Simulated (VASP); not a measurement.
Here is a VASP 6.6.1 calculation.

The input INCAR:

```
SYSTEM = MnF2
PREC = Accurate
ENCUT = 520
EDIFF = 1E-6
ISMEAR = 0
SIGMA = 0.1
LREAL = .FALSE.
LASPH = .TRUE.
NELM = 150
ALGO = Normal
ISIF = 2
LWAVE = .FALSE.
LCHARG = .FALSE.
ISPIN = 2
MAGMOM = 5 -5 0 0 0 0
LORBIT = 11
LMAXMIX = 4
GGA = PS
NBANDS = 40
```

KPOINTS

```
regular mesh
0
G
  4 4 6
  0 0 0
```

Contents of POSCAR:

```
MnF2
1.0
    4.8738000000      0.0000000000      0.0000000000
    0.0000000000      4.8738000000      0.0000000000
    0.0000000000      0.0000000000      3.3107000000
Mn F
2 4
Direct
    0.0000000000      0.0000000000      0.0000000000
    0.5000000000      0.5000000000      0.5000000000
    0.3053000000      0.3053000000      0.0000000000
    0.1947000000      0.8053000000      0.5000000000
    0.6947000000      0.6947000000      0.0000000000
    0.8053000000      0.1947000000      0.5000000000
```

Potentials or basis: VASP PAW PBE potentials, release 64 (Mn_pv, F).

Command:

```bash
$ cat potpaw_PBE.64/Mn_pv/POTCAR potpaw_PBE.64/F/POTCAR > POTCAR
$ mpirun -np 1 vasp_std > vasp.out
```

Problem. Predict the band gap on the k mesh.

Solution. 2.04 eV (least direct gap 2.10 eV).

Problem. Predict the net moment.

Solution. 0.00 μB per cell.

Forces in eV/Å, atoms in the order of the input:
```
Mn   0.000  0.000  0.000
Mn   0.000  0.000  0.000
F   -0.044 -0.044  0.000
F    0.044 -0.044  0.000
F    0.044  0.044  0.000
F   -0.044  0.044  0.000
```

Caveat: the PAW data sets were made with another functional, which shifts forces and pressure a little. A k mesh can miss the band edges.

The PBEsol single point behind this (6 atoms in its input) took 2.8 min of wall time on one MPI rank of Intel Xeon 8481C. The host was shared with other jobs.
